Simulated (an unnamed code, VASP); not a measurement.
# Cd3Ag: VASP beside the unnamed code

```xyz
4
Lattice="0.0000 3.3300 3.3300 3.3300 0.0000 3.3300 3.3300 3.3300 0.0000" Properties=species:S:1:pos:R:3 pbc="T T T"
Cd    1.6650    1.6650    1.6650
Cd    4.9950    4.9950    4.9950
Cd    0.0000    0.0000    0.0000
Ag    3.3300    3.3300    3.3300
```

Alike in both runs: task single point; functional PBEsol; k mesh 7 × 7 × 7; occupations fermi-dirac, width 0.0816 eV; no spin polarisation.

|  | VASP | unnamed code |
| --- | --- | --- |
| version | VASP 6.6.1 | unnamed code |
| potentials or method | VASP PAW PBE potentials, release 64 (Cd, Ag), cutoff 400 eV | all-electron LAPW, scalar-relativistic |

The unnamed code gave:

```
pressure (GPa) : 3.2
```

Q: What did VASP give for the same quantities?

A: Pressure (GPa): 2.8.

VASP's potentials were made for PBE, not for PBEsol. The unnamed code ran all-electron here, and VASP with PAW potentials.

Cost of the runs:

- unnamed code: 29 s of wall time on 1 thread of an Arm Neoverse V1, started by `dft run input.yaml --threads 1 --pin off --max-ram 2560MiB --backend cpu --events-out ev --progress --plain --runs-dir out`.

Each time is that of a single run on a shared host, so it is rough. A run may also have computed things that aren't shown. The unnamed code was a development build.
